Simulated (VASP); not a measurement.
# WS2 in VASP: further runs

WS2 is run at these levels: r2SCAN, PBE; tasks: single point.

All numbers are computed with VASP 6.6.1; they aren't measurements. Logs are shortened: lines on timing, memory, paths and dates and some standing lists are left out, and cuts for length are marked.

## (1) The cell of the first run

The cell holds a slab with vacuum, 3 atoms: a = 3.244 Å, b = 3.244 Å, c = 30.833 Å, α = 90.00°, β = 90.00°, γ = 120.00°.

## (2) Single point, r2SCAN, non-collinear spin, zero start, spin-orbit coupling (strain +2.0%)

POSCAR reads:

```
WS2
1.0
    3.2439172508      0.0000000000      0.0000000000
   -1.6219586254      2.8093147470      0.0000000000
    0.0000000000      0.0000000000     30.8325707176
W S
1 2
Direct
    0.3333333333      0.6666666667      0.2918991116
    0.6666666667      0.3333333333      0.3417929883
    0.6666666667      0.3333333333      0.2420052349
```

INCAR.step1 reads:

```
SYSTEM = WS2
ALGO = Normal
DIPOL = 0.5 0.5 0.292
EDIFF = 1E-4
ENCUT = 520
GGA = PE
GGA_COMPAT = .FALSE.
IDIPOL = 3
ISMEAR = 0
LASPH = .TRUE.
LCHARG = .FALSE.
LDIPOL = .TRUE.
LMAXMIX = 4
LNONCOLLINEAR = .TRUE.
LREAL = .FALSE.
LSORBIT = .TRUE.
LWAVE = .TRUE.
MAGMOM = 0 0 0 0 0 0 0 0 0
NBANDS = 39
NELM = 150
PREC = Accurate
SIGMA = 0.01
```

INCAR.step2 reads:

```
SYSTEM = WS2
ALGO = Normal
DIPOL = 0.5 0.5 0.292
EDIFF = 1E-6
ENCUT = 520
GGA_COMPAT = .FALSE.
IDIPOL = 3
ISIF = 2
ISMEAR = 0
ISTART = 1
LASPH = .TRUE.
LCHARG = .FALSE.
LDIPOL = .TRUE.
LMAXMIX = 4
LMIXTAU = .TRUE.
LNONCOLLINEAR = .TRUE.
LORBIT = 11
LORBMOM = .TRUE.
LREAL = .FALSE.
LSORBIT = .TRUE.
LWAVE = .FALSE.
MAGMOM = 0 0 0 0 0 0 0 0 0
METAGGA = R2SCAN
NBANDS = 39
NELM = 150
PREC = Accurate
SIGMA = 0.01
```

KPOINTS reads:

```
k-points
0
G
  12 12 1
  0 0 0
```

Potentials or basis: VASP PAW PBE potentials, release 64 (W_sv, S).

Launch:

```sh
$ cat potpaw_PBE.64/W_sv/POTCAR potpaw_PBE.64/S/POTCAR > POTCAR
$ cp INCAR.step1 INCAR
$ mpirun -np 1 vasp_ncl > vasp.out
$ cp INCAR.step2 INCAR
$ mpirun -np 1 vasp_ncl > vasp.out
```

OUTCAR:

```text
SYSTEM = WS2
   EDIFF = 1E-6
   ENCUT = 520
   ISIF = 2
   ISMEAR = 0
   ISTART = 1
   LASPH = .TRUE.
   LNONCOLLINEAR = .TRUE.
   LORBIT = 11
   LREAL = .FALSE.
   LSORBIT = .TRUE.
   METAGGA = R2SCAN
   NELM = 150
   PREC = Accurate

 ion  position               nearest neighbor table
   1  0.333  0.667  0.292-   2 2.42   3 2.42   2 2.42   3 2.42   2 2.42   3 2.42
   2  0.667  0.333  0.342-   1 2.42   1 2.42   1 2.42
   3  0.667  0.333  0.242-   1 2.42   1 2.42   1 2.42

  LATTYP: Found a hexagonal cell.
 ALAT       =     3.2439172508
 C/A-ratio  =     9.5047340403

  Lattice vectors:

 A1 = (   3.2439172508,   0.0000000000,   0.0000000000)
 A2 = (  -1.6219586254,   2.8093147470,   0.0000000000)
 A3 = (   0.0000000000,   0.0000000000,  30.8325707176)

Analysis of symmetry for initial positions (statically):
=====================================================================
 Subroutine PRICEL returns:
 Original cell was already a primitive cell.

 Routine SETGRP: Setting up the symmetry group for a
 hexagonal supercell.

 Subroutine GETGRP returns: Found 12 space group operations
 (whereof  6 operations were pure point group operations)
 out of a pool of 24 trial point group operations.

The static configuration has the point symmetry C_3v.
 The point group associated with its full space group is D_3h.

Analysis of symmetry for dynamics (positions and initial velocities):
=====================================================================
 Subroutine PRICEL returns:
 Original cell was already a primitive cell.

 Routine SETGRP: Setting up the symmetry group for a
 hexagonal supercell.

 Subroutine GETGRP returns: Found 12 space group operations
 (whereof  6 operations were pure point group operations)
 out of a pool of 24 trial point group operations.

The dynamic configuration has the point symmetry C_3v.
 The point group associated with its full space group is D_3h.

Analysis of structural, dynamic, and magnetic symmetry:
=====================================================================
 Subroutine PRICEL returns:
 Original cell was already a primitive cell.

 Routine SETGRP: Setting up the symmetry group for a
 hexagonal supercell.

 Subroutine GETGRP returns: Found 12 space group operations
 (whereof  6 operations were pure point group operations)
 out of a pool of 24 trial point group operations.

The overall configuration has the point symmetry C_3v.
 The point group associated with its full space group is D_3h.

 Subroutine INISYM returns: Found 12 space group operations
 (whereof  6 operations are pure point group operations),
 and found     1 'primitive' translations

----------------------------------------------------------------------------------------

                                     Primitive cell

  volume of cell :     280.9829

  direct lattice vectors                    reciprocal lattice vectors
     3.243917251  0.000000000  0.000000000     0.308269269  0.177979346  0.000000000
    -1.621958625  2.809314747  0.000000000     0.000000000  0.355958691  0.000000000
     0.000000000  0.000000000 30.832570718     0.000000000  0.000000000  0.032433235

  length of vectors
     3.243917251  3.243917251 30.832570718     0.355958691  0.355958691  0.032433235

  position of ions in fractional coordinates (direct lattice)
     0.333333333  0.666666667  0.291899112
     0.666666667  0.333333333  0.341792988
     0.666666667  0.333333333  0.242005235

  ion indices of the primitive-cell ions
   primitive index   ion index
                 1           1
                 2           2
                 3           3

----------------------------------------------------------------------------------------

 KPOINTS: k-points

Automatic generation of k-mesh.
 Grid dimensions read from file:
 generate k-points for:   12   12    1

[... 108 lines left out ...]
 dipolmoment           0.000000      0.000000      0.000000 electrons x Angstroem

 Free energy of the ion-electron system (eV)
  ---------------------------------------------------
  ext. energy  EPLUGINS =         0.00000000
  ---------------------------------------------------
  free energy    TOTEN  =       -70.73620655 eV

  energy without entropy =      -70.73620655  energy(sigma->0) =      -70.73620655

 E-fermi :  -3.1257     XC(G=0):  -2.4791

 val. band max:       -3.3332019073   @ k =   0.0000   0.0000   0.0000
 cond. band min:      -1.9802749328   @ k =   0.3333   0.3333   0.0000
 fundamental gap:      1.3529269745
 Fermi energy:        -3.1257293090

 k-point     1 :       0.0000    0.0000    0.0000
  band No.  band energies     occupation
      1     -79.6186      1.00000
      2     -79.6186      1.00000
      3     -49.0465      1.00000
      4     -49.0465      1.00000
      5     -40.3480      1.00000
      6     -40.3480      1.00000
[... 973 lines left out ...]
     37       4.6268      0.00000
     38       4.6635      0.00000

 [... further k-points ...]

 [bands above 38 left out]

------------------------ aborting loop because EDIFF is reached ----------------------------------------

 vacuum level on the upper side and lower side of the slab       (xc-potential included)        -0.001         0.001

  FORCE on cell =-STRESS in cart. coord.  units (eV):
  Direction    XX          YY          ZZ          XY          YZ          ZX
  --------------------------------------------------------------------------------------
  -------------------------------------------------------------------------------------
  Total       -1.8160618     -1.8160618      0.1121221      0.0000000      0.0000000      0.0000000
  in kB      -10.3552673    -10.3552673      0.6393254      0.0000000      0.0000000      0.0000000
  external PRESSURE =      -6.6904031 kB  Pullay stress =       0.0000000 kB

 VOLUME and BASIS-vectors are now :
 -----------------------------------------------------------------------------
  energy-cutoff  :      520.00
  volume of cell :      280.98
      direct lattice vectors                 reciprocal lattice vectors
     3.243917251  0.000000000  0.000000000     0.308269269  0.177979346  0.000000000
    -1.621958625  2.809314747  0.000000000     0.000000000  0.355958691  0.000000000
     0.000000000  0.000000000 30.832570718     0.000000000  0.000000000  0.032433235

 POSITION                                       TOTAL-FORCE (eV/Angst)
 -----------------------------------------------------------------------------------
     -0.00000      1.87288      9.00000        -0.000000      0.000000      0.000000
      1.62196      0.93644     10.53836         0.000000     -0.000000      0.044996
      1.62196      0.93644      7.46164         0.000000     -0.000000     -0.044996
 -----------------------------------------------------------------------------------
    total drift:                                0.000000     -0.000000     -0.000042

  FREE ENERGIE OF THE ION-ELECTRON SYSTEM (eV)
  ---------------------------------------------------
  free  energy   TOTEN  =       -70.7362065544 eV

  energy  without entropy=      -70.7362065544  energy(sigma->0) =      -70.73620655

 vacuum level on the upper side and lower side of the slab         2.400         2.401

 orbital moment (x)

 # of ion     p       d       tot
 ----------------------------------------
  1        -0.000   0.000   0.000
  2        -0.000   0.000  -0.000
  3         0.000   0.000   0.000
 ----------------------------------------
           -0.000   0.000  -0.000

 orbital moment (y)

 # of ion     p       d       tot
 ----------------------------------------
  1        -0.000  -0.000  -0.000
  2         0.000   0.000   0.000
  3        -0.000   0.000  -0.000
 ----------------------------------------
            0.000  -0.000   0.000

 orbital moment (z)

 # of ion     p       d       tot
 ----------------------------------------
  1         0.000   0.000   0.000
  2         0.000   0.000   0.000
  3         0.000   0.000   0.000
 ----------------------------------------
            0.000   0.000   0.000

 Spin-Orbit-Coupling matrix elements

 Ion:    1  E_soc:     -1.4449098
 l=   1
     0.0000000    -0.2130822    -0.2137529
    -0.2130822     0.0000000    -0.2130822
    -0.2137529    -0.2130822     0.0000000
 l=   2
     0.0000000    -0.0051258     0.0000000    -0.0051258    -0.0228527
    -0.0051258     0.0000000    -0.0174187    -0.0043445    -0.0051258
     0.0000000    -0.0174187     0.0000000    -0.0174187     0.0000000
    -0.0051258    -0.0043445    -0.0174187     0.0000000    -0.0051258
    -0.0228527    -0.0051258     0.0000000    -0.0051258     0.0000000
 l=   3
     0.0000000     0.0000000     0.0000000     0.0000000     0.0000000     0.0000000     0.0000000
     0.0000000     0.0000000     0.0000000     0.0000000     0.0000000     0.0000000     0.0000000
     0.0000000     0.0000000     0.0000000     0.0000000     0.0000000     0.0000000     0.0000000
     0.0000000     0.0000000     0.0000000     0.0000000     0.0000000     0.0000000     0.0000000
[... 29 lines left out ...]
 l=   2
     0.0000000     0.0000000     0.0000000     0.0000000     0.0000000
     0.0000000     0.0000000     0.0000000     0.0000000     0.0000000
     0.0000000     0.0000000     0.0000000     0.0000000     0.0000000
     0.0000000     0.0000000     0.0000000     0.0000000     0.0000000
     0.0000000     0.0000000     0.0000000     0.0000000     0.0000000
 l=   3
     0.0000000     0.0000000     0.0000000     0.0000000     0.0000000     0.0000000     0.0000000
     0.0000000     0.0000000     0.0000000     0.0000000     0.0000000     0.0000000     0.0000000
     0.0000000     0.0000000     0.0000000     0.0000000     0.0000000     0.0000000     0.0000000
     0.0000000     0.0000000     0.0000000     0.0000000     0.0000000     0.0000000     0.0000000
     0.0000000     0.0000000     0.0000000     0.0000000     0.0000000     0.0000000     0.0000000
     0.0000000     0.0000000     0.0000000     0.0000000     0.0000000     0.0000000     0.0000000
     0.0000000     0.0000000     0.0000000     0.0000000     0.0000000     0.0000000     0.0000000

 total charge

# of ion       s       p       d       tot
------------------------------------------
    1        2.308   6.317   3.325  11.950
    2        1.347   2.381   0.000   3.729
    3        1.347   2.381   0.000   3.729
--------------------------------------------------
tot          5.003  11.080   3.325  19.408

 magnetization (x)

# of ion       s       p       d       tot
------------------------------------------
    1        0.000   0.000   0.000   0.000
    2        0.000   0.000   0.000   0.000
    3        0.000   0.000   0.000   0.000
--------------------------------------------------
tot          0.000   0.000   0.000   0.000

 magnetization (y)

# of ion       s       p       d       tot
------------------------------------------
    1        0.000   0.000   0.000   0.000
    2       -0.000   0.000   0.000  -0.000
    3        0.000  -0.000   0.000  -0.000
--------------------------------------------------
tot         -0.000  -0.000   0.000  -0.000

 magnetization (z)

# of ion       s       p       d       tot
------------------------------------------
    1        0.000  -0.000   0.000  -0.000
    2        0.000   0.000   0.000   0.000
    3        0.000  -0.000   0.000  -0.000
--------------------------------------------------
tot          0.000  -0.000   0.000  -0.000
```

It took 2.5 h on 1 thread of Intel Xeon 8259CL, shared host; peak memory 1.4 GiB.

What came out:

```yaml
Free_energy: -70.7362 eV
Largest_force: 0.045 eV/Å
Net_moment: 0.00 μB per cell
Valence_electrons_inside_the_program's_atomic_spheres: W 11.95; S 3.73
```

Forces on the atoms (eV/Å):
```
W    0.000  0.000  0.000
S    0.000  0.000  0.045
S    0.000  0.000 -0.045
```

Moments on the atoms (μB; x, y, z):
```
W   0.00 0.00 0.00
S   0.00 0.00 0.00
S   0.00 0.00 0.00
```

Caveat: the cell differs from its parent crystal (strain +2.0%); the PAW data sets were made with another functional, which shifts forces and pressure a little.

## (3) Single point, PBE (strain +3.0%)

INCAR reads:

```
SYSTEM = WS2
  ALGO = Normal
  DIPOL = 0.5 0.5 0.292
  EDIFF = 1E-6
  ENCUT = 400
  GGA = PE
  GGA_COMPAT = .False.
  IDIPOL = 3
  ISIF = 2
  ISMEAR = -1
  LASPH = .True.
  LCHARG = .True.
  LDIPOL = .True.
  LELF = .True.
  LREAL = .False.
  LVACPOTAV = .True.
  LVHAR = .True.
  LWAVE = .False.
  NBANDS = 20
  NELM = 120
  NELMDL = -8
  PREC = Accurate
  SIGMA = 0.02
```

KPOINTS reads:

```
k-points
0
Gamma
  12 12 1
  0 0 0
```

POSCAR reads:

```
WS2
1.0
    3.2757203611      0.0000000000      0.0000000000
   -1.6378601806      2.8368570484      0.0000000000
    0.0000000000      0.0000000000     30.8325707176
W S
1 2
Direct
    0.3333333333      0.6666666667      0.2918991116
    0.6666666667      0.3333333333      0.3414781776
    0.6666666667      0.3333333333      0.2423200456
```

Potentials or basis: VASP PAW PBE potentials, release 64 (W_sv, S).

Launch:

```sh
$ cat potpaw_PBE.64/W_sv/POTCAR potpaw_PBE.64/S/POTCAR > POTCAR
$ mpirun -np 1 vasp_std > vasp.out
```

Wall time 2.3 min (1 thread of Intel Xeon 8481C, shared host); peak memory 0.35 GiB.

Results (log left out):

| Property | Result |
| --- | --- |
| Free energy | -23.5999 eV |
| Largest force | 0.250 eV/Å |
| Band gap on the k mesh | 1.10 eV (least direct gap 1.46 eV) |

Forces on the atoms (eV/Å):
```
W    0.000  0.000  0.000
S    0.000  0.000  0.250
S    0.000  0.000 -0.250
```

Levels at points of the mesh, in eV from the valence-band top:
```
           k point  band 10  band 11  band 12  band 13  band 14  band 15  band 16  band 17
(0.00, 0.00, 0.00)    -2.16    -2.16    -2.05     0.00     2.38     2.38     2.66     2.66
(0.50, 0.00, 0.00)    -3.78    -2.14    -1.84    -1.13     2.16     2.61     3.70     4.33
```

Caveat: the cell differs from its parent crystal (strain +3.0%); spin-orbit coupling is left out, which moves the levels of the heavy elements.

[end of part 1 of 2]
